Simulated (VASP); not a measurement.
Input of a VASP 6.6.1 run:

Contents of POSCAR:

```
MgO
1.0
    0.0000000000      2.1085000000      2.1085000000
    2.1085000000      0.0000000000      2.1085000000
    2.1085000000      2.1085000000      0.0000000000
Mg O
1 1
Direct
    0.0000000000      0.0000000000      0.0000000000
    0.5000000000      0.5000000000      0.5000000000
```

Contents of INCAR.step1:

```
SYSTEM = MgO
  ALGO = Normal
  EDIFF = 1E-5
  EDIFFG = -0.005
  ENCUT = 660
  GGA = PE
  GGA_COMPAT = .False.
  IBRION = 2
  ISIF = 3
  ISMEAR = 0
  LASPH = .True.
  LCHARG = .False.
  LREAL = .False.
  LWAVE = .True.
  NELM = 120
  NELMIN = 4
  NSW = 100
  PREC = Accurate
  SIGMA = 0.02
```

INCAR.step2

```
SYSTEM = MgO
  ALGO = Normal
  EDIFF = 1E-7
  EDIFFG = -0.002
  ENCUT = 660
  GGA_COMPAT = .False.
  IBRION = 2
  ISIF = 3
  ISMEAR = 0
  ISTART = 1
  LASPH = .True.
  LCHARG = .False.
  LMIXTAU = .True.
  LREAL = .False.
  LWAVE = .False.
  METAGGA = R2SCAN
  NELM = 120
  NELMIN = 4
  NSW = 100
  PREC = Accurate
  PSTRESS = 232.0
  SIGMA = 0.02
```

File KPOINTS:

```
k-points
0
Gamma
  10 10 10
  0 0 0
```

Potentials or basis: VASP PAW PBE potentials, release 64 (Mg, O).

Run with:

```console
$ cat potpaw_PBE.64/Mg/POTCAR potpaw_PBE.64/O/POTCAR > POTCAR
$ cp INCAR.step1 INCAR
$ mpirun -np 1 vasp_std > vasp.out
$ cp INCAR.step2 INCAR
$ mpirun -np 1 vasp_std > vasp.out
```

Task: What does it give for the relaxed volume?

Result: 8.27 Å³/atom.

Task: Estimate the relaxed cell.

Result: a = 2.860 Å, b = 2.860 Å, c = 2.860 Å, α = 60.00°, β = 60.00°, γ = 60.00°.

Task: What does it give for the space group after relaxing (to 0.1 Å)?

Result: Fm-3m (No. 225).

Task: Predict the band gap on the k mesh.

Result: 6.94 eV.

Step by step:
| step | energy change (eV) | largest force (eV/Å) | pressure (GPa) | volume (Å³) |
| --- | --- | --- | --- | --- |
| 1 | 0.0000 | 0.0000 | -2.91 | 18.75 |
| 2 | 0.5178 | 0.0000 | 57.00 | 14.90 |
| 3 | 0.1165 | 0.0000 | 22.72 | 16.57 |
| 4 | 0.1225 | 0.0000 | 23.39 | 16.53 |
| 5 | 0.1195 | 0.0000 | 23.05 | 16.55 |
| 6 | 0.1209 | 0.0000 | 23.21 | 16.54 |

Caveat: the cell is relaxed towards a set pressure, so the run minimises the enthalpy, not the energy; the PAW data sets were made with another functional, which shifts forces and pressure a little. r2SCAN opens gaps a little over a GGA but as a rule still falls short of measured ones.

The r2SCAN cell relaxation behind this (2 atoms in its input) needed 3.5 min of wall time on one MPI rank of Intel Xeon 8481C. The host was shared with other jobs, which can slow a run.
